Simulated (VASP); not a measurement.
# TaBi (Fm-3m) in VASP: a series of runs

TaBi is run at these levels: PBE, PBE+U; tasks: single point.

All numbers are computed with VASP 6.6.1; they aren't measurements. Logs are shortened: lines on timing, memory, paths and dates and some standing lists are left out, and cuts for length are marked.

### 1 The cell of the first run

It takes space group Fm-3m (No. 225, cubic). Conventional cell: a = 5.889 Å, b = 5.889 Å, c = 5.889 Å, α = 90.00°, β = 90.00°, γ = 90.00°. Within 3.9 Å of Bi (site symmetry m-3m) lie 6 Ta at 2.94 Å. Within 3.9 Å of Ta (site symmetry m-3m) lie 6 Bi at 2.94 Å.

### 2 Single point, PBE

Input file INCAR:

```
ALGO = Normal
EDIFF = 1E-6
ENCUT = 500
GGA = PE
GGA_COMPAT = F
ISIF = 2
ISMEAR = -1
LASPH = T
LCHARG = F
LREAL = F
LWAVE = F
NBANDS = 20
NELM = 120
PREC = Accurate
SIGMA = 0.0166
```

Input file KPOINTS:

```
k-points
0
Gamma
  5 5 5
```

Input file POSCAR:

```
TaBi
1.0
    0.0000000000      2.9443640000      2.9443640000
    2.9443640000      0.0000000000      2.9443640000
    2.9443640000      2.9443640000      0.0000000000
Bi Ta
1 1
Direct
    0.0000000000      0.0000000000      0.0000000000
    0.5000000000      0.5000000000      0.5000000000
```

Potentials or basis: VASP PAW PBE potentials, release 64 (Bi_d, Ta_pv).

The run is started by

```console
cat potpaw_PBE.64/Bi_d/POTCAR potpaw_PBE.64/Ta_pv/POTCAR > POTCAR
mpirun -np 1 vasp_std > vasp.out
```

OUTCAR:

```text
EDIFF = 1E-6
   ENCUT = 500
   GGA = PE
   ISIF = 2
   ISMEAR = -1
   LASPH = T
   LREAL = F
   NELM = 120
   PREC = Accurate

 ion  position               nearest neighbor table
   1  0.000  0.000  0.000-   2 2.94   2 2.94   2 2.94   2 2.94   2 2.94   2 2.94
   2  0.500  0.500  0.500-   1 2.94   1 2.94   1 2.94   1 2.94   1 2.94   1 2.94

  LATTYP: Found a face centered cubic cell.
 ALAT       =     5.8887280000

  Lattice vectors:

 A1 = (   0.0000000000,   2.9443640000,   2.9443640000)
 A2 = (   2.9443640000,   0.0000000000,   2.9443640000)
 A3 = (   2.9443640000,   2.9443640000,   0.0000000000)

Analysis of symmetry for initial positions (statically):
=====================================================================
 Subroutine PRICEL returns:
 Original cell was already a primitive cell.

 Routine SETGRP: Setting up the symmetry group for a
 face centered cubic supercell.

 Subroutine GETGRP returns: Found 48 space group operations
 (whereof 48 operations were pure point group operations)
 out of a pool of 48 trial point group operations.

The static configuration has the point symmetry O_h .

Analysis of symmetry for dynamics (positions and initial velocities):
=====================================================================
 Subroutine PRICEL returns:
 Original cell was already a primitive cell.

 Routine SETGRP: Setting up the symmetry group for a
 face centered cubic supercell.

 Subroutine GETGRP returns: Found 48 space group operations
 (whereof 48 operations were pure point group operations)
 out of a pool of 48 trial point group operations.

The dynamic configuration has the point symmetry O_h .

 Subroutine INISYM returns: Found 48 space group operations
 (whereof 48 operations are pure point group operations),
 and found     1 'primitive' translations

----------------------------------------------------------------------------------------

                                     Primitive cell

  volume of cell :      51.0510

  direct lattice vectors                    reciprocal lattice vectors
     0.000000000  2.944364000  2.944364000    -0.169815960  0.169815960  0.169815960
     2.944364000  0.000000000  2.944364000     0.169815960 -0.169815960  0.169815960
     2.944364000  2.944364000  0.000000000     0.169815960  0.169815960 -0.169815960

  length of vectors
     4.163959501  4.163959501  4.163959501     0.294129871  0.294129871  0.294129871

  position of ions in fractional coordinates (direct lattice)
     0.000000000  0.000000000  0.000000000
     0.500000000  0.500000000  0.500000000

  ion indices of the primitive-cell ions
   primitive index   ion index
                 1           1
                 2           2

----------------------------------------------------------------------------------------

 KPOINTS: k-points

Automatic generation of k-mesh.
 Grid dimensions read from file:
 generate k-points for:    5    5    5

 Generating k-lattice:

  Cartesian coordinates                     Fractional coordinates (reciprocal lattice)
    -0.033963192  0.033963192  0.033963192     0.200000000  0.000000000  0.000000000
     0.033963192 -0.033963192  0.033963192     0.000000000  0.200000000  0.000000000
     0.033963192  0.033963192 -0.033963192     0.000000000  0.000000000  0.200000000

  Length of vectors
     0.058825974  0.058825974  0.058825974

  Shift w.r.t. Gamma in fractional coordinates (k-lattice)
     0.000000000  0.000000000  0.000000000

 Subroutine IBZKPT returns following result:
 ===========================================

 Found     10 irreducible k-points:

 Following reciprocal coordinates:
            Coordinates               Weight
  0.000000  0.000000  0.000000      1.000000
  0.200000  0.000000  0.000000      8.000000
  0.400000  0.000000  0.000000      8.000000
  0.200000  0.200000  0.000000      6.000000
  0.400000  0.200000  0.000000     24.000000
 -0.400000  0.200000  0.000000     24.000000
 -0.200000  0.200000  0.000000     12.000000
  0.400000  0.400000  0.000000      6.000000
 -0.400000  0.400000  0.000000     12.000000
 -0.400000  0.400000  0.200000     24.000000
   k-points           NKPTS =     10   k-points in BZ     NKDIM =     10   number of bands    NBANDS=     20
   number of dos      NEDOS =    301   number of ions     NIONS =      2
   total plane-waves  NPLWV =  27000
   dimension x,y,z NGX =    30 NGY =   30 NGZ =   30
   dimension x,y,z NGXF=    60 NGYF=   60 NGZF=   60
   ions per type =               1   1
   NGX,Y,Z   is equivalent  to a cutoff of  11.98, 11.98, 11.98 a.u.
   NGXF,Y,Z  is equivalent  to a cutoff of  23.95, 23.95, 23.95 a.u.
 SYSTEM =  unknown system
   PREC   = accura    normal or accurate (medium, high low for compatibility)
   ISTART =      0    job   : 0-new  1-cont  2-samecut
   ICHARG =      2    charge: 1-file 2-atom 10-const
   ISPIN  =      1    spin polarized calculation?
   LNONCOLLINEAR =      F non collinear calculations
   LSORBIT =      F    spin-orbit coupling
   LASPH  =      T    aspherical Exc in radial PAW
   ENCUT  =  500.0 eV  36.75 Ry    6.06 a.u.   7.59  7.59  7.59*2*pi/ulx,y,z
   NELM   =    120;   NELMIN=  2; NELMDL= -5     # of ELM steps
   EDIFF  = 0.1E-05   stopping-criterion for ELM
   LREAL  =      F    real-space projection
   EDIFFG = 0.1E-04   stopping-criterion for IOM
   NSW    =      0    number of steps for IOM
   IBRION =     -1    ionic relax: 0-MD 1-quasi-New 2-CG
   NFREE  =      0    steps in history (QN), initial steepest desc. (CG)
   ISIF   =      2    stress and relaxation
   ISYM   =      2    0-nonsym 1-usesym 2-fastsym
   POTIM  = 0.5000    time-step for ionic-motion
   TEBEG  =    0.0;   TEEND  =   0.0 temperature during run
   PSTRESS=    0.0 pullay stress
   NELECT =      26.0000    total number of electrons
   NUPDOWN=      -1.0000    fix difference up-down
   EMIN   =  10.00;   EMAX   =-10.00  energy-range for DOS
   EFERMI =   0.00;   METHOD = LEGACY
   ISMEAR =    -1;   SIGMA  =   0.02  broadening in eV -4-tet -1-fermi 0-gaus
   EFERMI_NEDOS =   21; number of points for ismear=-14 and -15
   IALGO  =     38    algorithm
   IMIX   =      4    mixing-type and parameters
     AMIX     =   0.40;   BMIX     =  1.00
     AMIX_MAG =   1.60;   BMIX_MAG =  1.00
  volume/ion in A,a.u.               =      25.53       172.25
  Fermi-wavevector in a.u.,A,eV,Ry     =   1.307368  2.470567 23.255221  1.709211
  Thomas-Fermi vector in A             =   2.438107
   LORBIT       =      0    0 simple, 1 ext, 2 COOP (PROOUT), +10 PAW based schemes
   GGA     = PE    functional components
   LHFCALC =     F    Hartree Fock is set to
   AEXX    =    0.0000 exact exchange contribution
   IVDW    =     0    specifies the selected vdW correction
   LEPSILON=     F    determine dielectric tensor
   LRPA    =     F    only Hartree local field effects (RPA)
 non-spin polarized calculation
  energy-cutoff  :      500.00
  volume of cell :       51.05
 maximum number of plane-waves:      1307
 NGX is ok and might be reduce to    30

 number of electron      26.0000006 magnetization

 Free energy of the ion-electron system (eV)
  ---------------------------------------------------
  ext. energy  EPLUGINS =         0.00000000
  ---------------------------------------------------
  free energy    TOTEN  =       -13.42362094 eV

  energy without entropy =      -13.41709408  energy(sigma->0) =      -13.42035751

 E-fermi :   7.3105     XC(G=0): -10.9805

 val. band max:        7.2741955078   @ k =  -0.4000   0.4000   0.2000
 cond. band min:       7.3121023825   @ k =  -0.4000   0.2000   0.0000
 fundamental gap:      0.0379068747
 Fermi energy:         7.3105277539

 k-point     1 :       0.0000    0.0000    0.0000
  band No.  band energies     occupation
      1     -28.2401      2.00000
      2     -28.2401      2.00000
      3     -28.2401      2.00000
      4     -15.7039      2.00000
      5     -15.7039      2.00000
      6     -15.6194      2.00000
[... 12 lines left out ...]
     19      13.3712      0.00000
     20      17.0534      0.00000

 k-point     2 :       0.2000    0.0000    0.0000
  band No.  band energies     occupation
      1     -28.2512      2.00000
      2     -28.2432      2.00000
      3     -28.2432      2.00000
      4     -15.6905      2.00000
      5     -15.6905      2.00000
      6     -15.6153      2.00000
[... 12 lines left out ...]
     19      14.0120      0.00000
     20      15.4284      0.00000

 k-point     3 :       0.4000    0.0000    0.0000
  band No.  band energies     occupation
      1     -28.2691      2.00000
      2     -28.2482      2.00000
      3     -28.2482      2.00000
      4     -15.6695      2.00000
      5     -15.6695      2.00000
      6     -15.6085      2.00000
[... 12 lines left out ...]
     19      13.7658      0.00000
     20      13.7658      0.00000

 k-point     4 :       0.2000    0.2000    0.0000
  band No.  band energies     occupation
      1     -28.2532      2.00000
      2     -28.2440      2.00000
      3     -28.2440      2.00000
      4     -15.6979      2.00000
      5     -15.6849      2.00000
      6     -15.6245      2.00000
[... 12 lines left out ...]
     19      14.5298      0.00000
     20      14.7687      0.00000

 k-point     5 :       0.4000    0.2000    0.0000
  band No.  band energies     occupation
      1     -28.2638      2.00000
      2     -28.2499      2.00000
      3     -28.2482      2.00000
      4     -15.6828      2.00000
      5     -15.6800      2.00000
      6     -15.6197      2.00000
[... 12 lines left out ...]
     19      14.2765      0.00000
     20      16.0178      0.00000

 k-point     6 :      -0.4000    0.2000    0.0000
  band No.  band energies     occupation
      1     -28.2676      2.00000
      2     -28.2536      2.00000
      3     -28.2500      2.00000
      4     -15.6830      2.00000
      5     -15.6656      2.00000
      6     -15.6054      2.00000
[... 12 lines left out ...]
     19      14.9414      0.00000
     20      15.6802      0.00000

 k-point     7 :      -0.2000    0.2000    0.0000
  band No.  band energies     occupation
      1     -28.2609      2.00000
      2     -28.2484      2.00000
      3     -28.2469      2.00000
      4     -15.6895      2.00000
      5     -15.6700      2.00000
      6     -15.6109      2.00000
[... 12 lines left out ...]
     19      14.1872      0.00000
     20      14.3879      0.00000

 k-point     8 :       0.4000    0.4000    0.0000
  band No.  band energies     occupation
      1     -28.2653      2.00000
      2     -28.2501      2.00000
      3     -28.2501      2.00000
      4     -15.7006      2.00000
      5     -15.6882      2.00000
      6     -15.6328      2.00000
[... 12 lines left out ...]
     19      15.9568      0.00000
     20      18.0016      0.00000

 k-point     9 :      -0.4000    0.4000    0.0000
  band No.  band energies     occupation
      1     -28.2634      2.00000
      2     -28.2565      2.00000
      3     -28.2512      2.00000
      4     -15.7021      2.00000
      5     -15.6775      2.00000
      6     -15.6236      2.00000
[... 12 lines left out ...]
     19      15.5975      0.00000
     20      17.1658      0.00000

 k-point    10 :      -0.4000    0.4000    0.2000
  band No.  band energies     occupation
      1     -28.2632      2.00000
      2     -28.2552      2.00000
      3     -28.2527      2.00000
      4     -15.6970      2.00000
      5     -15.6704      2.00000
      6     -15.6133      2.00000
[... 12 lines left out ...]
     19      14.6619      0.00000
     20      15.5308      0.00000

------------------------ aborting loop because EDIFF is reached ----------------------------------------

  FORCE on cell =-STRESS in cart. coord.  units (eV):
  Direction    XX          YY          ZZ          XY          YZ          ZX
  --------------------------------------------------------------------------------------
  -------------------------------------------------------------------------------------
  Total       -0.8769814     -0.8769814     -0.8769814     -0.0000000      0.0000000      0.0000000
  in kB      -27.5230443    -27.5230443    -27.5230443     -0.0000000      0.0000000      0.0000000
  external PRESSURE =     -27.5230443 kB  Pullay stress =       0.0000000 kB

 VOLUME and BASIS-vectors are now :
 -----------------------------------------------------------------------------
  energy-cutoff  :      500.00
  volume of cell :       51.05
      direct lattice vectors                 reciprocal lattice vectors
     0.000000000  2.944364000  2.944364000    -0.169815960  0.169815960  0.169815960
     2.944364000  0.000000000  2.944364000     0.169815960 -0.169815960  0.169815960
     2.944364000  2.944364000  0.000000000     0.169815960  0.169815960 -0.169815960

 POSITION                                       TOTAL-FORCE (eV/Angst)
 -----------------------------------------------------------------------------------
      0.00000      0.00000      0.00000        -0.000000      0.000000     -0.000000
      2.94436      2.94436      2.94436         0.000000     -0.000000      0.000000
 -----------------------------------------------------------------------------------
    total drift:                               -0.000000      0.000000      0.000000

  FREE ENERGIE OF THE ION-ELECTRON SYSTEM (eV)
  ---------------------------------------------------
  free  energy   TOTEN  =       -13.4236209379 eV

  energy  without entropy=      -13.4170940825  energy(sigma->0) =      -13.42035751
```

Wall time 20 s (1 thread of AMD EPYC 7R43 (Zen 3), shared host); peak memory 0.13 GiB.

What came out:

| Item | Value |
| --- | --- |
| Free energy | -13.4236 eV |
| Pressure | -2.8 GPa |
| Band gap on the k mesh | zero (bands 13 and 14 overlap by 0.67 eV) |

Caveat: the k points lie up to 0.37 Å⁻¹ apart, too coarse for converged energies and pressures of a metal; spin-orbit coupling is left out, which moves the levels of the heavy elements.

(Part 1 of 2 ends here.)

The gap in the log of VASP goes by the Fermi energy; the results here count the filled bands.